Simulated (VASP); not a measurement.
# K in VASP: single point with PBE

Aim: the single point of K with PBE.

Everything below comes from runs of VASP 6.6.1. Logs are shortened: lines on timing, memory, paths and dates and some standing lists are left out, and cuts for length are marked.

## (1) The cell of the first run

The cell holds a sublattice, 1 atom: a = 8.901 Å, b = 8.901 Å, c = 8.901 Å, α = 60.00°, β = 60.00°, γ = 60.00°.

## (2) Single point, PBE

The input, INCAR:

```
PREC     = Accurate       # precision mode
ENCUT    = 400            # plane-wave cutoff, eV
EDIFF    = 1E-6           # SCF threshold, eV
ISMEAR   = 0              # smearing method
SIGMA    = 0.1            # smearing width, eV
LREAL    = False          # projectors in reciprocal space
LASPH    = True           # aspherical terms in the spheres
NELM     = 120            # most SCF steps
ALGO     = Normal         # electronic algorithm
ISIF     = 2              # what is computed and relaxed
LWAVE    = False          # write WAVECAR
LCHARG   = True           # write CHGCAR
GGA      = PE             # functional
LELF     = True           # ELF
LVHAR    = True         
NBANDS   = 10             # bands
GGA_COMPAT= False
```

The input, KPOINTS:

```
regular mesh
0
Gamma
  4 4 4
```

The input, POSCAR:

```
K
1.0
    0.0000000000      6.2938040000      6.2938040000
    6.2938040000      0.0000000000      6.2938040000
    6.2938040000      6.2938040000      0.0000000000
K
1
Direct
    0.5000000000      0.5000000000      0.5000000000
```

Potentials or basis: VASP PAW PBE potentials, release 64 (K_sv).

Command:

```console
$ cat potpaw_PBE.64/K_sv/POTCAR > POTCAR
$ mpirun -np 1 vasp_std > vasp.out
```

OUTCAR:

```text
PREC = Accurate
   ENCUT = 400
   EDIFF = 1E-6
   ISMEAR = 0
   LREAL = False
   LASPH = True
   NELM = 120
   ISIF = 2
   GGA = PE

 ion  position               nearest neighbor table
   1  0.500  0.500  0.500-

  LATTYP: Found a face centered cubic cell.
 ALAT       =    12.5876080000

  Lattice vectors:

 A1 = (   0.0000000000,   6.2938040000,   6.2938040000)
 A2 = (   6.2938040000,   0.0000000000,   6.2938040000)
 A3 = (   6.2938040000,   6.2938040000,   0.0000000000)

Analysis of symmetry for initial positions (statically):
=====================================================================
 Subroutine PRICEL returns:
 Original cell was already a primitive cell.

 Routine SETGRP: Setting up the symmetry group for a
 face centered cubic supercell.

 Subroutine GETGRP returns: Found 48 space group operations
 (whereof 48 operations were pure point group operations)
 out of a pool of 48 trial point group operations.

The static configuration has the point symmetry O_h .

Analysis of symmetry for dynamics (positions and initial velocities):
=====================================================================
 Subroutine PRICEL returns:
 Original cell was already a primitive cell.

 Routine SETGRP: Setting up the symmetry group for a
 face centered cubic supercell.

 Subroutine GETGRP returns: Found 48 space group operations
 (whereof 48 operations were pure point group operations)
 out of a pool of 48 trial point group operations.

The dynamic configuration has the point symmetry O_h .

 Subroutine INISYM returns: Found 48 space group operations
 (whereof 48 operations are pure point group operations),
 and found     1 'primitive' translations

----------------------------------------------------------------------------------------

                                     Primitive cell

  volume of cell :     498.6199

  direct lattice vectors                    reciprocal lattice vectors
     0.000000000  6.293804000  6.293804000    -0.079443211  0.079443211  0.079443211
     6.293804000  0.000000000  6.293804000     0.079443211 -0.079443211  0.079443211
     6.293804000  6.293804000  0.000000000     0.079443211  0.079443211 -0.079443211

  length of vectors
     8.900782976  8.900782976  8.900782976     0.137599678  0.137599678  0.137599678

  position of ions in fractional coordinates (direct lattice)
     0.500000000  0.500000000  0.500000000

  ion indices of the primitive-cell ions
   primitive index   ion index
                 1           1

----------------------------------------------------------------------------------------

 KPOINTS: regular mesh

Automatic generation of k-mesh.
 Grid dimensions read from file:
 generate k-points for:    4    4    4

 Generating k-lattice:

  Cartesian coordinates                     Fractional coordinates (reciprocal lattice)
    -0.019860803  0.019860803  0.019860803     0.250000000  0.000000000  0.000000000
     0.019860803 -0.019860803  0.019860803     0.000000000  0.250000000  0.000000000
     0.019860803  0.019860803 -0.019860803     0.000000000  0.000000000  0.250000000

  Length of vectors
     0.034399919  0.034399919  0.034399919

  Shift w.r.t. Gamma in fractional coordinates (k-lattice)
     0.000000000  0.000000000  0.000000000

 Subroutine IBZKPT returns following result:
 ===========================================

 Found      8 irreducible k-points:

 Following reciprocal coordinates:
            Coordinates               Weight
  0.000000  0.000000  0.000000      1.000000
  0.250000  0.000000  0.000000      8.000000
  0.500000  0.000000  0.000000      4.000000
  0.250000  0.250000  0.000000      6.000000
  0.500000  0.250000  0.000000     24.000000
 -0.250000  0.250000  0.000000     12.000000
  0.500000  0.500000  0.000000      3.000000
 -0.250000  0.500000  0.250000      6.000000
   k-points           NKPTS =      8   k-points in BZ     NKDIM =      8   number of bands    NBANDS=     10
   number of dos      NEDOS =    301   number of ions     NIONS =      1
   total plane-waves  NPLWV = 216000
   dimension x,y,z NGX =    60 NGY =   60 NGZ =   60
   dimension x,y,z NGXF=   120 NGYF=  120 NGZF=  120
   ions per type =               1
   NGX,Y,Z   is equivalent  to a cutoff of  11.21, 11.21, 11.21 a.u.
   NGXF,Y,Z  is equivalent  to a cutoff of  22.41, 22.41, 22.41 a.u.
 SYSTEM =  unknown system
   PREC   = accura    normal or accurate (medium, high low for compatibility)
   ISTART =      0    job   : 0-new  1-cont  2-samecut
   ICHARG =      2    charge: 1-file 2-atom 10-const
   ISPIN  =      1    spin polarized calculation?
   LNONCOLLINEAR =      F non collinear calculations
   LSORBIT =      F    spin-orbit coupling
   LASPH  =      T    aspherical Exc in radial PAW
   ENCUT  =  400.0 eV  29.40 Ry    5.42 a.u.  14.51 14.51 14.51*2*pi/ulx,y,z
   NELM   =    120;   NELMIN=  2; NELMDL= -5     # of ELM steps
   EDIFF  = 0.1E-05   stopping-criterion for ELM
   LREAL  =      F    real-space projection
   EDIFFG = 0.1E-04   stopping-criterion for IOM
   NSW    =      0    number of steps for IOM
   IBRION =     -1    ionic relax: 0-MD 1-quasi-New 2-CG
   NFREE  =      0    steps in history (QN), initial steepest desc. (CG)
   ISIF   =      2    stress and relaxation
   ISYM   =      2    0-nonsym 1-usesym 2-fastsym
   POTIM  = 0.5000    time-step for ionic-motion
   TEBEG  =    0.0;   TEEND  =   0.0 temperature during run
   PSTRESS=    0.0 pullay stress
   NELECT =       9.0000    total number of electrons
   NUPDOWN=      -1.0000    fix difference up-down
   EMIN   =  10.00;   EMAX   =-10.00  energy-range for DOS
   EFERMI =   0.00;   METHOD = LEGACY
   ISMEAR =     0;   SIGMA  =   0.10  broadening in eV -4-tet -1-fermi 0-gaus
   EFERMI_NEDOS =   21; number of points for ismear=-14 and -15
   IALGO  =     38    algorithm
   IMIX   =      4    mixing-type and parameters
     AMIX     =   0.40;   BMIX     =  1.00
     AMIX_MAG =   1.60;   BMIX_MAG =  1.00
  volume/ion in A,a.u.               =     498.62      3364.85
  Fermi-wavevector in a.u.,A,eV,Ry     =   0.429437  0.811518  2.509130  0.184416
  Thomas-Fermi vector in A             =   1.397344
   LORBIT       =      0    0 simple, 1 ext, 2 COOP (PROOUT), +10 PAW based schemes
   GGA     = PE    functional components
   LHFCALC =     F    Hartree Fock is set to
   AEXX    =    0.0000 exact exchange contribution
   IVDW    =     0    specifies the selected vdW correction
   LEPSILON=     F    determine dielectric tensor
   LRPA    =     F    only Hartree local field effects (RPA)
 non-spin polarized calculation
 Gauss-broadening in eV      SIGMA  =   0.10
  energy-cutoff  :      400.00
  volume of cell :      498.62
 maximum number of plane-waves:      9185
 NGX is ok and might be reduce to    60
   NGX = 29   NGY = 29   NGZ = 29

 number of electron       9.0000002 magnetization

 Free energy of the ion-electron system (eV)
  ---------------------------------------------------
  ext. energy  EPLUGINS =         0.00000000
  ---------------------------------------------------
  free energy    TOTEN  =        -0.15093434 eV

  energy without entropy =       -0.11874144  energy(sigma->0) =       -0.13483789

 E-fermi :  -1.8695     XC(G=0):  -2.3242

 val. band max:       -1.8782684018   @ k =   0.5000   0.0000   0.0000
 cond. band min:      -1.8253460667   @ k =   0.5000   0.2500   0.0000
 fundamental gap:      0.0529223351
 Fermi energy:        -1.8695280786

 k-point     1 :       0.0000    0.0000    0.0000
  band No.  band energies     occupation
      1     -35.0170      2.00000
      2     -18.4832      2.00000
      3     -18.4832      2.00000
      4     -18.4832      2.00000
      5      -2.2214      2.00000
      6       0.3836      0.00000
      7       0.3836      0.00000
      8       0.3836      0.00000
      9       0.7030      0.00000
     10       0.7032      0.00000

 k-point     2 :       0.2500    0.0000    0.0000
  band No.  band energies     occupation
      1     -35.0170      2.00000
      2     -18.4832      2.00000
      3     -18.4832      2.00000
      4     -18.4832      2.00000
      5      -2.0869      1.99789
      6      -0.4416      0.00000
      7       0.2588      0.00000
      8       0.2588      0.00000
      9       0.5137      0.00000
     10       0.7828      0.00000

 k-point     3 :       0.5000    0.0000    0.0000
  band No.  band energies     occupation
      1     -35.0170      2.00000
      2     -18.4832      2.00000
      3     -18.4832      2.00000
      4     -18.4832      2.00000
      5      -1.8783      1.09837
      6      -0.9558      0.00000
      7       0.2032      0.00000
      8       0.2032      0.00000
      9       0.3997      0.00000
     10       0.6511      0.00000

 k-point     4 :       0.2500    0.2500    0.0000
  band No.  band energies     occupation
      1     -35.0170      2.00000
      2     -18.4832      2.00000
      3     -18.4832      2.00000
      4     -18.4832      2.00000
      5      -2.0409      1.98461
      6      -0.3321      0.00000
      7       0.0147      0.00000
      8       0.0147      0.00000
      9       0.3538      0.00000
     10       0.5106      0.00000

 k-point     5 :       0.5000    0.2500    0.0000
  band No.  band energies     occupation
      1     -35.0170      2.00000
      2     -18.4832      2.00000
      3     -18.4832      2.00000
      4     -18.4832      2.00000
      5      -1.8253      0.53208
      6      -0.7811      0.00000
      7      -0.3822      0.00000
      8      -0.0344      0.00000
      9       0.3093      0.00000
     10       0.8479      0.00000

 k-point     6 :      -0.2500    0.2500    0.0000
  band No.  band energies     occupation
      1     -35.0170      2.00000
      2     -18.4832      2.00000
      3     -18.4832      2.00000
      4     -18.4832      2.00000
      5      -1.9028      1.36197
      6      -0.6587      0.00000
      7      -0.4353      0.00000
      8       0.1533      0.00000
      9       0.5074      0.00000
     10       0.9557      0.00000

 k-point     7 :       0.5000    0.5000    0.0000
  band No.  band energies     occupation
      1     -35.0170      2.00000
      2     -18.4832      2.00000
      3     -18.4832      2.00000
      4     -18.4832      2.00000
      5      -1.7480      0.08572
      6      -0.8450      0.00000
      7      -0.1642      0.00000
      8      -0.1642      0.00000
      9       0.1214      0.00000
     10       0.1574      0.00000

 k-point     8 :      -0.2500    0.5000    0.2500
  band No.  band energies     occupation
      1     -35.0170      2.00000
      2     -18.4832      2.00000
      3     -18.4832      2.00000
      4     -18.4832      2.00000
      5      -1.7352      0.05748
      6      -0.6379      0.00000
      7      -0.6379      0.00000
      8      -0.4330      0.00000
      9       0.8013      0.00000
     10       0.9052      0.00000

------------------------ aborting loop because EDIFF is reached ----------------------------------------

  FORCE on cell =-STRESS in cart. coord.  units (eV):
  Direction    XX          YY          ZZ          XY          YZ          ZX
  --------------------------------------------------------------------------------------
  -------------------------------------------------------------------------------------
  Total       -0.2258160     -0.2258160     -0.2258160     -0.0000000      0.0000000      0.0000000
  in kB       -0.7255972     -0.7255972     -0.7255972     -0.0000000      0.0000000      0.0000000
  external PRESSURE =      -0.7255972 kB  Pullay stress =       0.0000000 kB

 VOLUME and BASIS-vectors are now :
 -----------------------------------------------------------------------------
  energy-cutoff  :      400.00
  volume of cell :      498.62
      direct lattice vectors                 reciprocal lattice vectors
     0.000000000  6.293804000  6.293804000    -0.079443211  0.079443211  0.079443211
     6.293804000  0.000000000  6.293804000     0.079443211 -0.079443211  0.079443211
     6.293804000  6.293804000  0.000000000     0.079443211  0.079443211 -0.079443211

 POSITION                                       TOTAL-FORCE (eV/Angst)
 -----------------------------------------------------------------------------------
      6.29380      6.29380      6.29380        -0.000000     -0.000000     -0.000000
 -----------------------------------------------------------------------------------
    total drift:                                0.000000     -0.000000      0.000000

  FREE ENERGIE OF THE ION-ELECTRON SYSTEM (eV)
  ---------------------------------------------------
  free  energy   TOTEN  =        -0.1509343359 eV

  energy  without entropy=       -0.1187414411  energy(sigma->0) =       -0.13483789
```

Run time: 23 s. Hardware: 1 thread of Intel Xeon Platinum 8559C (Emerald Rapids), shared host; peak memory 0.5 GiB.

Results:

* Free energy: -0.1509 eV
* Pressure: -0.1 GPa
* Band gap on the k mesh: zero (an odd number of electrons rules out a gap without spin polarisation)

Levels at points of the mesh, in eV from the Fermi level:
| k point | band 3 | band 4 | band 5 | band 6 | band 7 | band 8 |
| --- | --- | --- | --- | --- | --- | --- |
| (0.00, 0.00, 0.00) | -16.61 | -16.61 | -0.35 | 2.25 | 2.25 | 2.25 |
| (0.50, 0.00, 0.00) | -16.61 | -16.61 | -0.01 | 0.91 | 2.07 | 2.07 |
| (0.50, 0.50, 0.00) | -16.61 | -16.61 | 0.12 | 1.02 | 1.71 | 1.71 |
